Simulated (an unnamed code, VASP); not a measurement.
# Two plane-wave programs on ZrO2

```xyz
6
Lattice="3.4930 0.0000 0.0000 0.0000 3.4930 0.0000 0.0000 0.0000 5.3104" Properties=species:S:1:pos:R:3 pbc="T T T"
Zr    0.0000    0.0000    0.0000
Zr    1.7465    1.7465    2.6552
O     0.0000    1.7465    1.5957
O     0.0000    1.7465    4.2509
O     1.7465    0.0000    3.7147
O     1.7465    0.0000    1.0595
```

Change from the starting cell: epitaxial_xy strain -3.0%.

Alike in both runs: task single point; functional r2SCAN; k mesh 8 × 8 × 6; no spin polarisation.

|  | VASP | unnamed code |
| --- | --- | --- |
| version | VASP 6.6.1 | unnamed code |
| potentials or method | VASP PAW PBE potentials, release 64 (Zr_sv, O) | plane waves, PAW |
| plane-wave cutoff (eV) | 660 | 500 |
| occupations | gaussian, width 0.01 eV | fixed |
| valence electrons in the cell | 48 | 48 |

|  | VASP | unnamed code | unnamed code less VASP |
| --- | --- | --- | --- |
| gap on the k mesh at the Fermi level (eV) | 4.83 | 4.84 | +0.009 |
| pressure (GPa) | 12.8 | 12.6 | -0.21 |
| traceless stress, the component that is largest in VASP (GPa) | -12.72 | -12.63 | +0.083 |
| rms of the force components (eV/Å) | 0.016 | 0.001 | -0.0150 |

VASP's potentials were made for PBE, not for r2SCAN. Atom by atom the forces differ by 0.015 eV/Å (rms over components).

How long it took:

- unnamed code: 6.2 s of wall time on 2 threads of an AMD EPYC 7R13 (Zen 3), started by `dft run input.yaml --threads 2 --pin off --max-ram 18432MiB --backend cpu --events-out ev --progress --plain --runs-dir out`.

Each time is that of a single run on a shared host, so it is rough. A time includes anything else that the run computed. The unnamed code was a development build.
